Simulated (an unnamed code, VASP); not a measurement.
Two plane-wave programs on Sc

```
Sc
1.0
     3.30880    0.00000    0.00000
    -1.65440    2.86550    0.01075
     0.00000    0.01976    5.26800
Sc
2
Direct
  0.33333 0.66667 0.25000
  0.66667 0.33333 0.75000
```

Change from the starting cell: strain +0.0075 x Voigt [0, 0, 0, 1, 0, 0], atoms carried along.

Alike in both runs: task single point; functional PBEsol; k mesh 18 × 18 × 10; occupations gaussian, width 0.15 eV; no spin polarisation.

```csv
,VASP,unnamed code
version,VASP 6.6.1,unnamed code
potentials or method,"VASP PAW PBE potentials, release 64 (Sc_sv)","scalar-relativistic, plane waves, PAW"
plane-wave cutoff (eV),520,420
valence electrons in the cell,22,22
```

|  | VASP | unnamed code | unnamed code less VASP |
| --- | --- | --- | --- |
| gap on the k mesh at the Fermi level (eV) | none | none | - |
| pressure (GPa) | -2.7 | -2.8 | -0.02 |
| traceless stress, the component that is largest in VASP (GPa) | -1.07 | -1.07 | +0.001 |

VASP's potentials were made for PBE, not for PBEsol. A gap of «none» marks a metal or a gap that the smearing closes. With one functional, cell and mesh, what is left measures potentials, basis and numerics.

How long it took:

|  | VASP | unnamed code |
| --- | --- | --- |
| wall time | not given | 22 s |
| run on | 1 core | 1 thread |
| processor | virtual AMD Turin | Arm Neoverse V2 |
| launch command | `mpirun -np 1 vasp_std > vasp.out` | `dft run input.yaml --threads 1 --pin off --max-ram 2560MiB --backend cpu --events-out ev --progress --plain --runs-dir out` |

Each run was timed once on a shared host, so it is rough. A run may also have computed things that aren't shown. The unnamed code was a development build.
